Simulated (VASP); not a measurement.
# CsH (Fm-3m) in VASP: single point with r2SCAN

Aim: the single point of CsH with r2SCAN.

Everything below comes from runs of VASP 6.6.1. Logs are shortened: lines on timing, memory, paths and dates and some standing lists are left out, and cuts for length are marked.

## (1) The cell of the first run

Symmetry: Fm-3m, No. 225, cubic system. The conventional cell has a = 6.376 Å, b = 6.376 Å, c = 6.376 Å, α = 90.00°, β = 90.00°, γ = 90.00°. Within 4.2 Å of Cs (site symmetry m-3m) lie 6 H at 3.19 Å. H (site symmetry m-3m) has 6 Cs at 3.19 Å within 4.2 Å.

## (2) Single point, r2SCAN

POSCAR reads:

```
CsH
1.0
    3.1880000000      3.1880000000      0.0000000000
   -3.1880000000      3.1880000000      0.0000000000
    0.0000000000      3.1880000000      3.1880000000
Cs H
1 1
Direct
    0.0000000000      0.0000000000      0.0000000000
    0.5000000000      0.5000000000      0.0000000000
```

INCAR.step1 reads:

```
SYSTEM = CsH
ALGO = Normal
EDIFF = 1E-5
ENCUT = 550
GGA = PE
GGA_COMPAT = .FALSE.
ISMEAR = 0
LASPH = .TRUE.
LCHARG = .FALSE.
LREAL = .FALSE.
LWAVE = .TRUE.
NBANDS = 12
NELM = 120
PREC = Accurate
SIGMA = 0.01
```

INCAR.step2 reads:

```
SYSTEM = CsH
ALGO = Normal
EDIFF = 1E-6
ENCUT = 550
GGA_COMPAT = .FALSE.
ISIF = 2
ISMEAR = 0
ISTART = 1
LASPH = .TRUE.
LCHARG = .FALSE.
LMIXTAU = .TRUE.
LREAL = .FALSE.
LWAVE = .FALSE.
METAGGA = R2SCAN
NBANDS = 12
NELM = 120
PREC = Accurate
SIGMA = 0.01
```

KPOINTS reads:

```
k-points
0
G
  6 6 6
  0 0 0
```

Potentials or basis: VASP PAW PBE potentials, release 64 (Cs_sv, H).

Run with:

```bash
> cat potpaw_PBE.64/Cs_sv/POTCAR potpaw_PBE.64/H/POTCAR > POTCAR
> cp INCAR.step1 INCAR
> mpirun -np 1 vasp_std > vasp.out
> cp INCAR.step2 INCAR
> mpirun -np 1 vasp_std > vasp.out
```

OUTCAR:

```text
SYSTEM = CsH
   EDIFF = 1E-6
   ENCUT = 550
   ISIF = 2
   ISMEAR = 0
   ISTART = 1
   LASPH = .TRUE.
   LREAL = .FALSE.
   METAGGA = R2SCAN
   NELM = 120
   PREC = Accurate

 ion  position               nearest neighbor table
   1  0.000  0.000  0.000-
   2  0.500  0.500  0.000-

  LATTYP: Found a face centered cubic cell.
 ALAT       =     6.3760000000

  Lattice vectors:

 A1 = (   0.0000000000,   3.1880000000,   3.1880000000)
 A2 = (   3.1880000000,   0.0000000000,   3.1880000000)
 A3 = (   3.1880000000,   3.1880000000,   0.0000000000)

Analysis of symmetry for initial positions (statically):
=====================================================================
 Subroutine PRICEL returns:
 Original cell was already a primitive cell.

 Routine SETGRP: Setting up the symmetry group for a
 face centered cubic supercell.

 Subroutine GETGRP returns: Found 48 space group operations
 (whereof 48 operations were pure point group operations)
 out of a pool of 48 trial point group operations.

The static configuration has the point symmetry O_h .

Analysis of symmetry for dynamics (positions and initial velocities):
=====================================================================
 Subroutine PRICEL returns:
 Original cell was already a primitive cell.

 Routine SETGRP: Setting up the symmetry group for a
 face centered cubic supercell.

 Subroutine GETGRP returns: Found 48 space group operations
 (whereof 48 operations were pure point group operations)
 out of a pool of 48 trial point group operations.

The dynamic configuration has the point symmetry O_h .

 Subroutine INISYM returns: Found 48 space group operations
 (whereof 48 operations are pure point group operations),
 and found     1 'primitive' translations

----------------------------------------------------------------------------------------

                                     Primitive cell

  volume of cell :      64.8015

  direct lattice vectors                    reciprocal lattice vectors
     3.188000000  3.188000000  0.000000000     0.156838143  0.156838143 -0.156838143
    -3.188000000  3.188000000  0.000000000    -0.156838143  0.156838143 -0.156838143
     0.000000000  3.188000000  3.188000000     0.000000000  0.000000000  0.313676286

  length of vectors
     4.508512837  4.508512837  4.508512837     0.271651632  0.271651632  0.313676286

  position of ions in fractional coordinates (direct lattice)
     0.000000000  0.000000000  0.000000000
     0.500000000  0.500000000  0.000000000

  ion indices of the primitive-cell ions
   primitive index   ion index
                 1           1
                 2           2

----------------------------------------------------------------------------------------

 KPOINTS: k-points

Automatic generation of k-mesh.
 Grid dimensions read from file:
 generate k-points for:    6    6    6

 Generating k-lattice:

  Cartesian coordinates                     Fractional coordinates (reciprocal lattice)
     0.026139691  0.026139691 -0.026139691     0.166666667  0.000000000  0.000000000
    -0.026139691  0.026139691 -0.026139691     0.000000000  0.166666667  0.000000000
     0.000000000  0.000000000  0.052279381     0.000000000  0.000000000  0.166666667

  Length of vectors
     0.045275272  0.045275272  0.052279381

  Shift w.r.t. Gamma in fractional coordinates (k-lattice)
     0.000000000  0.000000000  0.000000000

 Subroutine IBZKPT returns following result:
 ===========================================

 Found     16 irreducible k-points:

 Following reciprocal coordinates:
            Coordinates               Weight
  0.000000  0.000000  0.000000      1.000000
  0.166667  0.000000  0.000000      8.000000
  0.333333  0.000000  0.000000      8.000000
  0.500000  0.000000  0.000000      4.000000
  0.166667  0.166667  0.000000     12.000000
  0.333333  0.166667  0.000000     24.000000
[... 8 lines left out ...]
  0.500000  0.333333  0.166667     24.000000
  0.500000  0.500000  0.166667     12.000000
   k-points           NKPTS =     16   k-points in BZ     NKDIM =     16   number of bands    NBANDS=     12
   number of dos      NEDOS =    301   number of ions     NIONS =      2
   total plane-waves  NPLWV =  46656
   dimension x,y,z NGX =    36 NGY =   36 NGZ =   36
   dimension x,y,z NGXF=    72 NGYF=   72 NGZF=   72
   ions per type =               1   1
   NGX,Y,Z   is equivalent  to a cutoff of  13.27, 13.27, 13.27 a.u.
   NGXF,Y,Z  is equivalent  to a cutoff of  26.55, 26.55, 26.55 a.u.
 SYSTEM =  CsH
   PREC   = accura    normal or accurate (medium, high low for compatibility)
   ISTART =      1    job   : 0-new  1-cont  2-samecut
   ICHARG =      0    charge: 1-file 2-atom 10-const
   ISPIN  =      1    spin polarized calculation?
   LNONCOLLINEAR =      F non collinear calculations
   LSORBIT =      F    spin-orbit coupling
   LASPH  =      T    aspherical Exc in radial PAW
   ENCUT  =  550.0 eV  40.42 Ry    6.36 a.u.   8.62  8.62  8.62*2*pi/ulx,y,z
   NELM   =    120;   NELMIN=  2; NELMDL=  0     # of ELM steps
   EDIFF  = 0.1E-05   stopping-criterion for ELM
   LREAL  =      F    real-space projection
   EDIFFG = 0.1E-04   stopping-criterion for IOM
   NSW    =      0    number of steps for IOM
   IBRION =     -1    ionic relax: 0-MD 1-quasi-New 2-CG
   NFREE  =      0    steps in history (QN), initial steepest desc. (CG)
   ISIF   =      2    stress and relaxation
   ISYM   =      2    0-nonsym 1-usesym 2-fastsym
   POTIM  = 0.5000    time-step for ionic-motion
   TEBEG  =    0.0;   TEEND  =   0.0 temperature during run
   PSTRESS=    0.0 pullay stress
   NELECT =      10.0000    total number of electrons
   NUPDOWN=      -1.0000    fix difference up-down
   EMIN   =  10.00;   EMAX   =-10.00  energy-range for DOS
   EFERMI =   0.00;   METHOD = LEGACY
   ISMEAR =     0;   SIGMA  =   0.01  broadening in eV -4-tet -1-fermi 0-gaus
   EFERMI_NEDOS =   21; number of points for ismear=-14 and -15
   IALGO  =     38    algorithm
   IMIX   =      4    mixing-type and parameters
     AMIX     =   0.40;   BMIX     =  1.00
     AMIX_MAG =   1.60;   BMIX_MAG =  1.00
  volume/ion in A,a.u.               =      32.40       218.65
  Fermi-wavevector in a.u.,A,eV,Ry     =   0.878105  1.659378 10.491026  0.771069
  Thomas-Fermi vector in A             =   1.998146
   LORBIT       =      0    0 simple, 1 ext, 2 COOP (PROOUT), +10 PAW based schemes
   METAGGA = R2SCAN    functional components
   LHFCALC =     F    Hartree Fock is set to
   AEXX    =    0.0000 exact exchange contribution
   IVDW    =     0    specifies the selected vdW correction
   LEPSILON=     F    determine dielectric tensor
   LRPA    =     F    only Hartree local field effects (RPA)
 non-spin polarized calculation
 Gauss-broadening in eV      SIGMA  =   0.01
  energy-cutoff  :      550.00
  volume of cell :       64.80
 maximum number of plane-waves:      1917
 NGX is ok and might be reduce to    36

 number of electron       9.9999999 magnetization

 Free energy of the ion-electron system (eV)
  ---------------------------------------------------
  ext. energy  EPLUGINS =         0.00000000
  ---------------------------------------------------
  free energy    TOTEN  =       -28.98872534 eV

  energy without entropy =      -28.98872534  energy(sigma->0) =      -28.98872534

 E-fermi :  -0.0037     XC(G=0):  -7.5573

 val. band max:       -0.1127897616   @ k =   0.5000   0.0000   0.0000
 cond. band min:       2.5502894603   @ k =   0.5000   0.0000   0.0000
 fundamental gap:      2.6630792219
 Fermi energy:        -0.0036572258

 k-point     1 :       0.0000    0.0000    0.0000
  band No.  band energies     occupation
      1     -22.1860      2.00000
      2      -8.2712      2.00000
      3      -8.2712      2.00000
      4      -8.2712      2.00000
      5      -1.7623      2.00000
      6       5.5767      0.00000
      7       5.5767      0.00000
      8       5.5767      0.00000
      9       6.2224      0.00000
     10       7.4859      0.00000
     11       7.4859      0.00000
     12       9.1221      0.00000

 k-point     2 :       0.1667    0.0000    0.0000
  band No.  band energies     occupation
      1     -22.1660      2.00000
      2      -8.5048      2.00000
      3      -8.2946      2.00000
      4      -8.2946      2.00000
      5      -1.3692      2.00000
      6       4.6658      0.00000
      7       5.7314      0.00000
      8       5.7314      0.00000
      9       6.0796      0.00000
     10       7.0420      0.00000
     11       7.0420      0.00000
     12      10.2830      0.00000

 k-point     3 :       0.3333    0.0000    0.0000
  band No.  band energies     occupation
      1     -22.1255      2.00000
      2      -8.9202      2.00000
      3      -8.3406      2.00000
      4      -8.3406      2.00000
      5      -0.5706      2.00000
      6       3.2222      0.00000
      7       5.3949      0.00000
      8       5.3949      0.00000
      9       6.7126      0.00000
     10       7.7393      0.00000
     11       7.7393      0.00000
     12      12.0681      0.00000
[... 166 lines left out ...]
 k-point    15 :       0.5000    0.3333    0.1667
  band No.  band energies     occupation
      1     -22.0854      2.00000
      2      -8.8973      2.00000
      3      -8.6721      2.00000
      4      -8.4864      2.00000
      5      -0.6754      2.00000
      6       3.8016      0.00000
      7       4.6299      0.00000
      8       5.9947      0.00000
      9       8.0168      0.00000
     10       8.2054      0.00000
     11       9.6508      0.00000
     12       9.9182      0.00000

 k-point    16 :       0.5000    0.5000    0.1667
  band No.  band energies     occupation
      1     -22.0789      2.00000
      2      -8.8756      2.00000
      3      -8.6568      2.00000
      4      -8.5746      2.00000
      5      -0.9539      2.00000
      6       3.8923      0.00000
      7       5.1076      0.00000
      8       6.1234      0.00000
      9       8.7910      0.00000
     10       9.2198      0.00000
     11       9.2660      0.00000
     12       9.5867      0.00000

------------------------ aborting loop because EDIFF is reached ----------------------------------------

  FORCE on cell =-STRESS in cart. coord.  units (eV):
  Direction    XX          YY          ZZ          XY          YZ          ZX
  --------------------------------------------------------------------------------------
  -------------------------------------------------------------------------------------
  Total        0.0237196      0.0237196      0.0237196      0.0000000     -0.0000000     -0.0000000
  in kB        0.5864516      0.5864516      0.5864516      0.0000000     -0.0000000     -0.0000000
  external PRESSURE =       0.5864516 kB  Pullay stress =       0.0000000 kB

 VOLUME and BASIS-vectors are now :
 -----------------------------------------------------------------------------
  energy-cutoff  :      550.00
  volume of cell :       64.80
      direct lattice vectors                 reciprocal lattice vectors
     3.188000000  3.188000000  0.000000000     0.156838143  0.156838143 -0.156838143
    -3.188000000  3.188000000  0.000000000    -0.156838143  0.156838143 -0.156838143
     0.000000000  3.188000000  3.188000000     0.000000000  0.000000000  0.313676286

 POSITION                                       TOTAL-FORCE (eV/Angst)
 -----------------------------------------------------------------------------------
      0.00000      0.00000      0.00000         0.000000      0.000000      0.000000
      0.00000      3.18800      0.00000        -0.000000     -0.000000      0.000000
 -----------------------------------------------------------------------------------
    total drift:                                0.000000      0.000000     -0.000000

  FREE ENERGIE OF THE ION-ELECTRON SYSTEM (eV)
  ---------------------------------------------------
  free  energy   TOTEN  =       -28.9887253408 eV

  energy  without entropy=      -28.9887253408  energy(sigma->0) =      -28.98872534
```

Run time: 58 s. Hardware: 1 thread of Intel Xeon 8481C, shared host; peak memory 0.21 GiB.

What came out:

* Free energy: -28.9887 eV
* Pressure: 0.1 GPa
* Band gap on the k mesh: 2.66 eV

Levels at points of the mesh, in eV from the valence-band top:
```tsv
k point	band 3	band 4	band 5	band 6	band 7	band 8
(0.00, 0.00, 0.00)	-8.16	-8.16	-1.65	5.69	5.69	5.69
(0.50, 0.00, 0.00)	-8.25	-8.25	0.00	2.66	5.25	5.25
(0.50, 0.50, 0.00)	-8.43	-8.43	-1.15	3.50	6.08	8.64
```

Caveat: the PAW data sets were made with another functional, which shifts forces and pressure a little; spin-orbit coupling is left out, which moves the levels of the heavy elements. A k mesh can miss the band edges.
